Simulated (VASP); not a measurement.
Here is a VASP 6.6.1 calculation.

File INCAR:

```
PREC     = Accurate       # precision mode
ENCUT    = 520            # plane-wave cutoff, eV
EDIFF    = 1E-6           # SCF threshold, eV
ISMEAR   = 0              # smearing method
SIGMA    = 0.05           # smearing width, eV
LREAL    = Auto         
LASPH    = True           # aspherical terms in the spheres
NELM     = 100            # most SCF steps
ALGO     = Normal         # electronic algorithm
ISIF     = 2              # what is computed and relaxed
LWAVE    = False          # write WAVECAR
LCHARG   = False          # write CHGCAR
GGA      = PE             # functional
NELECT   = 64.0         
NBANDS   = 46             # bands
```

Contents of KPOINTS:

```
regular mesh
0
Gamma
  3 3 3
```

File POSCAR:

```
HC16
1.0
    0.0000000000      3.5700000000      3.5700000000
    3.5700000000      0.0000000000      3.5700000000
    3.5700000000      3.5700000000      0.0000000000
C H
16 1
Direct
   -0.0001488796     -0.0033771709      0.0159917367
    0.1304521008      0.1214803922      0.1301285714
   -0.0124121849     -0.0113401961      0.4934004202
    0.1366306723      0.1321567227      0.6367673669
   -0.0017289916      0.4941060224      0.0069043417
    0.1258883754      0.6186029412      0.1314992997
   -0.0062932773      0.4953915966      0.5041389356
    0.1243172269      0.6096833333      0.6288894958
    0.5038851541     -0.0064792717      0.0058644258
    0.6254719888      0.1222344538      0.1302260504
    0.5023169468     -0.0047841737      0.5041844538
    0.6217754902      0.1213682073      0.6302390756
    0.4994127451      0.4953684874      0.0058556022
    0.6247351541      0.6197009804      0.1301626050
    0.4986609244      0.4953343137      0.5033040616
    0.6202651261      0.6196247899      0.6320488796
    1.0607899160      0.9086826331     -0.2816728291
```

Potentials or basis: VASP PAW PBE potentials, release 64 (C, H).

Command:

```bash
$ cat potpaw_PBE.64/C/POTCAR potpaw_PBE.64/H/POTCAR > POTCAR
$ mpirun -np 1 vasp_std > vasp.out
```

Estimate the largest force.

0.019 eV/Å.

Forces in eV/Å, atoms in the order of the input:
```
C   -0.002  0.001 -0.012
C    0.002  0.006  0.008
C    0.011  0.009  0.010
C   -0.010 -0.011 -0.012
C    0.003  0.004 -0.001
C    0.000 -0.001 -0.003
C   -0.002 -0.007 -0.001
C    0.003  0.009  0.001
C    0.000 -0.006 -0.002
C   -0.004 -0.006  0.000
C   -0.010 -0.001  0.003
C    0.007 -0.001 -0.001
C    0.002 -0.003  0.002
C   -0.002 -0.002  0.004
C    0.003  0.001  0.008
C    0.002 -0.001  0.002
H   -0.002  0.009 -0.007
```

Caveat: the k points lie up to 0.51 Å⁻¹ apart; the cell carries a net charge on a neutralising background, which shifts energy and pressure.

The PBE single point behind this (17 atoms in its input) took 3 min (wall time) on one MPI rank of Intel Xeon 8259CL. The host was shared with other jobs, which can slow a run.
